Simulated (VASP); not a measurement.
# O2H2 in VASP: settings compared

The runs below take O2H2 through single point, with PBEsol, PBE+D4, PBE+D3(BJ).

All numbers are computed with VASP 6.6.1; they aren't measurements. Logs are shortened: lines on timing, memory, paths and dates and some standing lists are left out, and cuts for length are marked.

## (1) The cell of the first run

The cell holds a molecule in a box, 4 atoms: a = 12.922 Å, b = 13.422 Å, c = 13.922 Å, α = 90.00°, β = 90.00°, γ = 90.00°.

## (2) Single point, PBEsol

File INCAR:

```
SYSTEM = HO
ALGO = Normal
EDIFF = 1E-6
ENCUT = 520
GGA = PS
GGA_COMPAT = .FALSE.
ISIF = 2
ISMEAR = 0
LASPH = .TRUE.
LCHARG = .FALSE.
LREAL = .FALSE.
LWAVE = .FALSE.
NBANDS = 15
NELM = 120
NELMDL = -8
PREC = Accurate
SIGMA = 0.005
```

File KPOINTS:

```
k-points
0
G
  1 1 1
  0 0 0
```

File POSCAR:

```
HO
1.0
   12.9224456750      0.0000000000      0.0000000000
    0.0000000000     13.4224456750      0.0000000000
    0.0000000000      0.0000000000     13.9224456750
O H
2 2
Direct
    0.5239670900      0.5225901300      0.5504971100
    0.5241832500      0.4871871800      0.4510953900
    0.4816684400      0.4709482100      0.5804233100
    0.4826377600      0.5392270400      0.4208985700
```

Potentials or basis: VASP PAW PBE potentials, release 64 (O, H).

The run is started by

```bash
$ cat potpaw_PBE.64/O/POTCAR potpaw_PBE.64/H/POTCAR > POTCAR
$ mpirun -np 1 vasp_gam > vasp.out
```

OUTCAR:

```text
SYSTEM = HO
   EDIFF = 1E-6
   ENCUT = 520
   GGA = PS
   ISIF = 2
   ISMEAR = 0
   LASPH = .TRUE.
   LREAL = .FALSE.
   NELM = 120
   NELMDL = -8
   PREC = Accurate

 ion  position               nearest neighbor table
   1  0.524  0.523  0.550-   3 0.98   2 1.46
   2  0.524  0.487  0.451-   4 0.98   1 1.46
   3  0.482  0.471  0.580-   1 0.98
   4  0.483  0.539  0.421-   2 0.98

  LATTYP: Found a simple orthorhombic cell.
 ALAT       =    12.9224456750
 B/A-ratio  =     1.0386923662
 C/A-ratio  =     1.0773847324

  Lattice vectors:

 A1 = (  12.9224456750,   0.0000000000,   0.0000000000)
 A2 = (   0.0000000000,  13.4224456750,   0.0000000000)
 A3 = (   0.0000000000,   0.0000000000,  13.9224456750)

Analysis of symmetry for initial positions (statically):
=====================================================================
 Subroutine PRICEL returns:
 Original cell was already a primitive cell.

 Routine SETGRP: Setting up the symmetry group for a
 simple orthorhombic supercell.

 Subroutine GETGRP returns: Found  1 space group operations
 (whereof  1 operations were pure point group operations)
 out of a pool of  8 trial point group operations.

The static configuration has the point symmetry C_1 .

Analysis of symmetry for dynamics (positions and initial velocities):
=====================================================================
 Subroutine PRICEL returns:
 Original cell was already a primitive cell.

 Routine SETGRP: Setting up the symmetry group for a
 simple orthorhombic supercell.

 Subroutine GETGRP returns: Found  1 space group operations
 (whereof  1 operations were pure point group operations)
 out of a pool of  8 trial point group operations.

The dynamic configuration has the point symmetry C_1 .

 Subroutine INISYM returns: Found  1 space group operations
 (whereof  1 operations are pure point group operations),
 and found     1 'primitive' translations

----------------------------------------------------------------------------------------

                                     Primitive cell

  volume of cell :    2414.8597

  direct lattice vectors                    reciprocal lattice vectors
    12.922445675  0.000000000  0.000000000     0.077384732  0.000000000  0.000000000
     0.000000000 13.422445675  0.000000000     0.000000000  0.074502071  0.000000000
     0.000000000  0.000000000 13.922445675     0.000000000  0.000000000  0.071826461

[... 66 lines left out ...]
   NSW    =      0    number of steps for IOM
   IBRION =     -1    ionic relax: 0-MD 1-quasi-New 2-CG
   NFREE  =      0    steps in history (QN), initial steepest desc. (CG)
   ISIF   =      2    stress and relaxation
   ISYM   =      2    0-nonsym 1-usesym 2-fastsym
   POTIM  = 0.5000    time-step for ionic-motion
   TEBEG  =    0.0;   TEEND  =   0.0 temperature during run
   PSTRESS=    0.0 pullay stress
   NELECT =      14.0000    total number of electrons
   NUPDOWN=      -1.0000    fix difference up-down
   EMIN   =  10.00;   EMAX   =-10.00  energy-range for DOS
   EFERMI =   0.00;   METHOD = LEGACY
   ISMEAR =     0;   SIGMA  =   0.01  broadening in eV -4-tet -1-fermi 0-gaus
   EFERMI_NEDOS =   21; number of points for ismear=-14 and -15
   IALGO  =     38    algorithm
   IMIX   =      4    mixing-type and parameters
     AMIX     =   0.40;   BMIX     =  1.00
     AMIX_MAG =   1.60;   BMIX_MAG =  1.00
  volume/ion in A,a.u.               =     603.71      4074.07
  Fermi-wavevector in a.u.,A,eV,Ry     =   0.294094  0.555758  1.176789  0.086492
  Thomas-Fermi vector in A             =   1.156371
   LORBIT       =      0    0 simple, 1 ext, 2 COOP (PROOUT), +10 PAW based schemes
   GGA     = PS    functional components
   LHFCALC =     F    Hartree Fock is set to
   AEXX    =    0.0000 exact exchange contribution
   IVDW    =     0    specifies the selected vdW correction
   LEPSILON=     F    determine dielectric tensor
   LRPA    =     F    only Hartree local field effects (RPA)
 non-spin polarized calculation
 Gauss-broadening in eV      SIGMA  =   0.01
  energy-cutoff  :      520.00
  volume of cell :     2414.86
 maximum number of plane-waves:     32452
   NGX = 49   NGY = 49   NGZ = 51

 number of electron      14.0000017 magnetization

 Free energy of the ion-electron system (eV)
  ---------------------------------------------------
  ext. energy  EPLUGINS =         0.00000000
  ---------------------------------------------------
  free energy    TOTEN  =       -18.52526272 eV

  energy without entropy =      -18.52526272  energy(sigma->0) =      -18.52526272

 E-fermi :  -6.3559     XC(G=0):  -0.3044

 val. band max:       -6.4011651169   @ k =   0.0000   0.0000   0.0000
 cond. band min:      -1.4980738215   @ k =   0.0000   0.0000   0.0000
 fundamental gap:      4.9030912954
 Fermi energy:        -6.3558640878

 k-point     1 :       0.0000    0.0000    0.0000
  band No.  band energies     occupation
      1     -28.0212      2.00000
      2     -22.3771      2.00000
      3     -13.3247      2.00000
      4     -11.8590      2.00000
      5     -10.2268      2.00000
      6      -7.3760      2.00000
      7      -6.4012      2.00000
      8      -1.4981      0.00000
      9      -0.7289      0.00000
     10       0.2285      0.00000
     11       0.3046      0.00000
     12       0.7274      0.00000
     13       0.7480      0.00000
     14       0.7660      0.00000
     15       0.8563      0.00000

------------------------ aborting loop because EDIFF is reached ----------------------------------------

  FORCE on cell =-STRESS in cart. coord.  units (eV):
  Direction    XX          YY          ZZ          XY          YZ          ZX
  --------------------------------------------------------------------------------------
  -------------------------------------------------------------------------------------
  Total        0.0152482      0.0763413     -0.3255401      0.0018817     -0.2288562      0.0004942
  in kB        0.0101166      0.0506499     -0.2159848      0.0012484     -0.1518383      0.0003279
  external PRESSURE =      -0.0517394 kB  Pullay stress =       0.0000000 kB

 VOLUME and BASIS-vectors are now :
 -----------------------------------------------------------------------------
  energy-cutoff  :      520.00
  volume of cell :     2414.86
      direct lattice vectors                 reciprocal lattice vectors
    12.922445675  0.000000000  0.000000000     0.077384732  0.000000000  0.000000000
     0.000000000 13.422445675  0.000000000     0.000000000  0.074502071  0.000000000
     0.000000000  0.000000000 13.922445675     0.000000000  0.000000000  0.071826461

 POSITION                                       TOTAL-FORCE (eV/Angst)
 -----------------------------------------------------------------------------------
      6.77094      7.01444      7.66427         0.107284      0.069503     -0.308826
      6.77373      6.53924      6.28035         0.102231     -0.069065      0.310332
      6.22433      6.32128      8.08091        -0.106074     -0.144747      0.083382
      6.23686      7.23775      5.85994        -0.103442      0.144309     -0.084887
 -----------------------------------------------------------------------------------
    total drift:                               -0.001831      0.000276      0.000185

  FREE ENERGIE OF THE ION-ELECTRON SYSTEM (eV)
  ---------------------------------------------------
  free  energy   TOTEN  =       -18.5252627168 eV

  energy  without entropy=      -18.5252627168  energy(sigma->0) =      -18.52526272
```

OSZICAR:

```text
N       E                     dE             d eps       ncg     rms          rms(c)
DAV:   1     0.161513689385E+03    0.16151E+03   -0.29135E+03    38   0.480E+02
DAV:   2     0.667549923169E+02   -0.94759E+02   -0.85141E+02    44   0.100E+02
DAV:   3    -0.112512704446E+02   -0.78006E+02   -0.75888E+02    52   0.829E+01
[... 18 lines left out ...]
DAV:  22    -0.185252453670E+02   -0.18140E-04   -0.32989E-07    38   0.231E-03    0.410E-04
DAV:  23    -0.185252557410E+02   -0.10374E-04   -0.15916E-07    38   0.132E-03    0.199E-04
DAV:  24    -0.185252601255E+02   -0.43844E-05   -0.87987E-08    38   0.914E-04    0.140E-04
DAV:  25    -0.185252618227E+02   -0.16973E-05   -0.18032E-08    45   0.506E-04    0.652E-05
DAV:  26    -0.185252627168E+02   -0.89405E-06   -0.40328E-09    53   0.316E-04
   1 F= -.18525263E+02 E0= -.18525263E+02  d E =-.631424E-38
```

stdout:

```text
POSCAR found type information on POSCAR O H
 POSCAR found :  2 types and       4 ions
 scaLAPACK will be used
 -----------------------------------------------------------------------------
|                                                                             |
|                                                                             |
|     You enforced a specific xc type in the INCAR file but a different       |
|     I HOPE YOU KNOW WHAT YOU ARE DOING!                                     |
|                                                                             |
 -----------------------------------------------------------------------------

 LDA part: xc-table for (Slater+PW92), standard interpolation
 POSCAR, INCAR and KPOINTS ok, starting setup
 FFT: planning ... GRIDC
 FFT: planning ... GRID_SOFT
 FFT: planning ... GRID
 WAVECAR not read
 entering main loop
```

Run time: 2.9 min. Hardware: 1 thread of Intel Xeon 8481C, shared host; peak memory 1.6 GiB.

What came out:

```yaml
Free_energy: -18.5253 eV
Largest_force: 0.334 eV/Å
Gap_between_the_frontier_levels: 4.90 eV
```

Forces on the atoms (eV/Å):
```
O    0.107  0.070 -0.309
O    0.102 -0.069  0.310
H   -0.106 -0.145  0.083
H   -0.103  0.144 -0.085
```

Levels at points of the mesh, in eV from the valence-band top:
| k point | band 3 | band 4 | band 5 | band 6 | band 7 | band 8 | band 9 | band 10 | band 11 | band 12 |
| --- | --- | --- | --- | --- | --- | --- | --- | --- | --- | --- |
| (0.00, 0.00, 0.00) | -6.92 | -5.46 | -3.83 | -0.97 | 0.00 | 4.90 | 5.67 | 6.63 | 6.71 | 7.13 |

Caveat: the PAW data sets were made with another functional, which shifts forces and pressure a little.

## (3) Single point, PBE+D4

File INCAR:

```
ALGO = Normal
EDIFF = 1E-6
ENCUT = 520
GGA = PE
GGA_COMPAT = False
ISIF = 2
ISMEAR = 0
IVDW = 13
LASPH = True
LCHARG = True
LELF = True
LREAL = False
LVHAR = True
LWAVE = False
NBANDS = 15
NELM = 120
NELMDL = -8
PREC = Accurate
SIGMA = 0.005
```

File KPOINTS:

```
k-points
0
Gamma
  1 1 1
```

POSCAR is that of step 2.

Potentials or basis: VASP PAW PBE potentials, release 64 (O, H).

The run is started by

```bash
$ cat potpaw_PBE.64/O/POTCAR potpaw_PBE.64/H/POTCAR > POTCAR
$ mpirun -np 1 vasp_gam > vasp.out
```

Run time: 3.1 min. Hardware: 1 thread of Intel Xeon 8481C, shared host; peak memory 1.6 GiB.

Results (log left out):

- Free energy: -18.1968 eV
- Largest force: 0.189 eV/Å
- Gap between the frontier levels: 4.92 eV
- Dispersion energy per atom: -0.005 eV

Forces on the atoms (eV/Å):
```
O    0.058  0.119  0.135
O    0.055 -0.118 -0.134
H   -0.058 -0.075  0.069
H   -0.056  0.074 -0.070
```

Levels at points of the mesh, in eV from the valence-band top:
| k point | band 3 | band 4 | band 5 | band 6 | band 7 | band 8 | band 9 | band 10 | band 11 | band 12 |
| --- | --- | --- | --- | --- | --- | --- | --- | --- | --- | --- |
| (0.00, 0.00, 0.00) | -6.87 | -5.45 | -3.79 | -0.97 | 0.00 | 4.92 | 5.64 | 6.68 | 6.71 | 7.17 |

## (4) Single point, PBE+D3(BJ)

File INCAR:

```
SYSTEM = HO
PREC = Accurate ; ENCUT = 520
EDIFF = 1E-6 ; ISMEAR = 0
SIGMA = 0.005 ; LREAL = .FALSE.
LASPH = .TRUE. ; NELM = 120
ALGO = Normal ; ISIF = 2
LWAVE = .FALSE. ; LCHARG = .FALSE.
GGA = PE ; IVDW = 12
NBANDS = 15 ; GGA_COMPAT = .FALSE.
NELMDL = -8
```

File KPOINTS:

```
Automatic mesh
0
G
  1 1 1
  0 0 0
```

POSCAR is that of step 3.

Potentials or basis: VASP PAW PBE potentials, release 64 (O, H).

The run is started by

```bash
$ cat potpaw_PBE.64/O/POTCAR potpaw_PBE.64/H/POTCAR > POTCAR
$ mpirun -np 1 vasp_gam > vasp.out
```

OUTCAR:

```text
SYSTEM = HO
   PREC = Accurate
   ENCUT = 520
   EDIFF = 1E-6
   ISMEAR = 0
   LREAL = .FALSE.
   LASPH = .TRUE.
   NELM = 120
   ISIF = 2
   GGA = PE
   IVDW = 12
   NELMDL = -8
 IVDW          = 12

 ion  position               nearest neighbor table
   1  0.524  0.523  0.550-   3 0.98   2 1.46
   2  0.524  0.487  0.451-   4 0.98   1 1.46
   3  0.482  0.471  0.580-   1 0.98
   4  0.483  0.539  0.421-   2 0.98

  LATTYP: Found a simple orthorhombic cell.
 ALAT       =    12.9224456750
 B/A-ratio  =     1.0386923662
 C/A-ratio  =     1.0773847324

  Lattice vectors:

 A1 = (  12.9224456750,   0.0000000000,   0.0000000000)
 A2 = (   0.0000000000,  13.4224456750,   0.0000000000)
 A3 = (   0.0000000000,   0.0000000000,  13.9224456750)

Analysis of symmetry for initial positions (statically):
=====================================================================
 Subroutine PRICEL returns:
 Original cell was already a primitive cell.

 Routine SETGRP: Setting up the symmetry group for a
 simple orthorhombic supercell.

 Subroutine GETGRP returns: Found  1 space group operations
 (whereof  1 operations were pure point group operations)
 out of a pool of  8 trial point group operations.

The static configuration has the point symmetry C_1 .

Analysis of symmetry for dynamics (positions and initial velocities):
=====================================================================
 Subroutine PRICEL returns:
 Original cell was already a primitive cell.

 Routine SETGRP: Setting up the symmetry group for a
 simple orthorhombic supercell.

 Subroutine GETGRP returns: Found  1 space group operations
 (whereof  1 operations were pure point group operations)
 out of a pool of  8 trial point group operations.

The dynamic configuration has the point symmetry C_1 .

 Subroutine INISYM returns: Found  1 space group operations
 (whereof  1 operations are pure point group operations),
 and found     1 'primitive' translations
[... 97 lines left out ...]
  Fermi-wavevector in a.u.,A,eV,Ry     =   0.294094  0.555758  1.176789  0.086492
  Thomas-Fermi vector in A             =   1.156371
   LORBIT       =      0    0 simple, 1 ext, 2 COOP (PROOUT), +10 PAW based schemes
   GGA     = PE    functional components
   LHFCALC =     F    Hartree Fock is set to
   AEXX    =    0.0000 exact exchange contribution
   IVDW    =    12    specifies the selected vdW correction
   LEPSILON=     F    determine dielectric tensor
   LRPA    =     F    only Hartree local field effects (RPA)
 non-spin polarized calculation
 Gauss-broadening in eV      SIGMA  =   0.01
  energy-cutoff  :      520.00
  volume of cell :     2414.86
 maximum number of plane-waves:     32452
   NGX = 49   NGY = 49   NGZ = 51

 number of electron      14.0000017 magnetization

 Free energy of the ion-electron system (eV)
  ---------------------------------------------------
  ext. energy  EPLUGINS =         0.00000000
  ---------------------------------------------------
  free energy    TOTEN  =       -18.17850803 eV

  energy without entropy =      -18.17850803  energy(sigma->0) =      -18.17850803

 E-fermi :  -6.3763     XC(G=0):  -0.3126

 val. band max:       -6.4603287032   @ k =   0.0000   0.0000   0.0000
 cond. band min:      -1.5355831544   @ k =   0.0000   0.0000   0.0000
 fundamental gap:      4.9247455488
 Fermi energy:        -6.3762600852

 k-point     1 :       0.0000    0.0000    0.0000
  band No.  band energies     occupation
      1     -28.0895      2.00000
      2     -22.5002      2.00000
      3     -13.3334      2.00000
      4     -11.9084      2.00000
      5     -10.2486      2.00000
      6      -7.4323      2.00000
      7      -6.4603      2.00000
      8      -1.5356      0.00000
      9      -0.8250      0.00000
     10       0.2151      0.00000
     11       0.2499      0.00000
     12       0.7136      0.00000
     13       0.7232      0.00000
     14       0.7623      0.00000
     15       0.8518      0.00000

------------------------ aborting loop because EDIFF is reached ----------------------------------------

 Edisp (eV)   -0.02253

 E8    (eV) :    -0.0057

  FORCE on cell =-STRESS in cart. coord.  units (eV):
  Direction    XX          YY          ZZ          XY          YZ          ZX
  --------------------------------------------------------------------------------------
  -------------------------------------------------------------------------------------
  Total      -0.03574     0.03540     0.25386     0.00111    -0.00209    -0.00070
  in kB      -0.02371     0.02349     0.16843     0.00074    -0.00138    -0.00047
  external pressure =        0.06 kB  Pullay stress =        0.00 kB

 VOLUME and BASIS-vectors are now :
 -----------------------------------------------------------------------------
  energy-cutoff  :      520.00
  volume of cell :     2414.86
      direct lattice vectors                 reciprocal lattice vectors
    12.922445675  0.000000000  0.000000000     0.077384732  0.000000000  0.000000000
     0.000000000 13.422445675  0.000000000     0.000000000  0.074502071  0.000000000
     0.000000000  0.000000000 13.922445675     0.000000000  0.000000000  0.071826461

 POSITION                                       TOTAL-FORCE (eV/Angst)
 -----------------------------------------------------------------------------------
      6.77094      7.01444      7.66427         0.057068      0.119240      0.136233
      6.77373      6.53924      6.28035         0.054785     -0.118318     -0.135037
      6.22433      6.32128      8.08091        -0.056839     -0.073839      0.067255
      6.23686      7.23775      5.85994        -0.055014      0.072917     -0.068450
 -----------------------------------------------------------------------------------
    total drift:                               -0.001847      0.000272      0.000185

  FREE ENERGIE OF THE ION-ELECTRON SYSTEM (eV)
  ---------------------------------------------------
  free  energy   TOTEN  =       -18.2010363906 eV

  energy  without entropy=      -18.2010363906  energy(sigma->0) =      -18.20103639
```

stdout:

```text
POSCAR found type information on POSCAR O H
 POSCAR found :  2 types and       4 ions
 scaLAPACK will be used
 LDA part: xc-table for (Slater+PW92), standard interpolation
 POSCAR, INCAR and KPOINTS ok, starting setup
 FFT: planning ... GRIDC
 FFT: planning ... GRID_SOFT
 FFT: planning ... GRID
 WAVECAR not read
 entering main loop
```

It took 3.4 min on 1 thread of Intel Xeon 8481C, shared host; peak memory 1.6 GiB.

Results:

| Quantity | Value |
| --- | --- |
| Free energy | -18.2010 eV |
| Largest force | 0.190 eV/Å |
| Gap between the frontier levels | 4.92 eV |
| Dispersion energy per atom | -0.006 eV |

Forces in eV/Å, atoms in the order of the input:
```
O    0.057  0.119  0.136
O    0.055 -0.118 -0.135
H   -0.057 -0.074  0.067
H   -0.055  0.073 -0.068
```

## (5) The runs side by side

```csv
level,gap on the mesh (eV),largest force (eV/Å)
PBEsol,4.90,0.33
PBE+D4,4.92,0.19
PBE+D3(BJ),4.92,0.19
```

Alike in all rows: task single point; potentials or basis VASP PAW PBE potentials, release 64 (O, H); no spin polarisation; cell as given; k mesh 1 × 1 × 1; cutoff (eV) 520; smearing gaussian 0.005 eV.

On the cell as given the gap runs from 4.90 eV (PBEsol) to 4.92 eV (PBE+D4).

Caveats: the PAW data sets were made with another functional, which shifts forces and pressure a little (at least some runs).

Absolute energies hang on the potentials; compare differences alone.
